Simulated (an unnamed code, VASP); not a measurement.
## One calculation of InSb, two programs

Contents of INCAR:

```
SYSTEM = InSb
  PREC = Accurate
  ENCUT = 520
  EDIFF = 1E-7
  ISMEAR = 0
  SIGMA = 0.2
  LREAL = .FALSE.
  LASPH = .TRUE.
  NELM = 60
  ALGO = Normal
  ISIF = 2
  LWAVE = .FALSE.
  LCHARG = .FALSE.
  GGA = PE
  NBANDS = 46
```

File KPOINTS:

```
regular mesh
0
G
  6 4 4
  0 0 0
```

POSCAR

```
InSb
1.0
   -3.3174071563      0.0000000000     -3.3174071563
   -3.3174071563     -6.6348143126      3.3174071563
   -3.3174071563      6.6348143126      3.3174071563
In Sb
4 4
Direct
    0.0000000000      0.0000000000      0.0000000000
    0.5000000000      0.5000000000      1.0000000000
    0.5000000000      1.0000000000      0.5000000000
    0.0000000000      0.5000000000      0.5000000000
    0.5000000000      0.8750000000      0.1250000000
    0.0000000000      0.3750000000      0.1250000000
    0.0000000000      0.8750000000      0.6250000000
    0.5000000000      0.3750000000      0.6250000000
```

Input for the unnamed code:

```yaml
crystal:
  lattice:
    - [-3.3174071563, 0.0, -3.3174071563]
    - [-3.3174071563, -6.6348143126, 3.3174071563]
    - [-3.3174071563, 6.6348143126, 3.3174071563]
  atoms:
    - { symbol: In, position: [0.0, 0.0, 0.0] }
    - { symbol: In, position: [0.5, 0.5, 1.0] }
    - { symbol: In, position: [0.5, 1.0, 0.5] }
    - { symbol: In, position: [0.0, 0.5, 0.5] }
    - { symbol: Sb, position: [0.5, 0.875, 0.125] }
    - { symbol: Sb, position: [0.0, 0.375, 0.125] }
    - { symbol: Sb, position: [0.0, 0.875, 0.625] }
    - { symbol: Sb, position: [0.5, 0.375, 0.625] }
basis:
  ecutwfc: 420
kpoints:
  mp_grid: { grid: [6, 4, 4] }
hamiltonian:
  xc: pbe
scf:
  occupations: { method: gaussian, width: 0.2 }
  lower_state_search: "off"
output:
  forces: true
  stress: true
  eigenvalues: true
```

Alike in both runs: task single point; functional PBE; k mesh 6 × 4 × 4; occupations gaussian, width 0.2 eV; no spin polarisation.

|  | VASP | unnamed code |
| --- | --- | --- |
| version | VASP 6.6.1 | unnamed code |
| potentials or method | VASP PAW PBE potentials, release 64 (In_d, Sb), cutoff 520 eV | scalar-relativistic, plane waves, PAW |
| valence electrons in the cell | 72 | 112 |

|  | VASP | unnamed code | unnamed code less VASP |
| --- | --- | --- | --- |
| gap on the k mesh at the Fermi level (eV) | none | none | - |
| pressure (GPa) | 0.0 | 0.0 | +0.02 |

A gap of «none» marks a metal or a gap that the smearing closes. The functional is the same, so the differences come from potentials, cutoffs and numerics. VASP's potentials hold 72 valence electrons a cell and the unnamed code's 112, so a difference there can come from the potentials and not from the codes.

Spin-orbit coupling is off throughout.

Run times:

|  | unnamed code | VASP |
| --- | --- | --- |
| wall time | 20 s | not given |
| run on | 1 thread | 1 core |
| processor | Intel Xeon 6975P-C (Granite Rapids) | Intel Xeon 6975P-C (Granite Rapids) |
| launch command | `dft run input.yaml --threads 1 --pin off --max-ram 2560MiB --backend cpu --events-out ev --progress --plain --runs-dir out` | `mpirun -np 1 vasp_std > vasp.out` |

Each run was timed once on a host shared with other jobs, which can slow it. A run may also have computed things that aren't shown. The unnamed code was a development build.
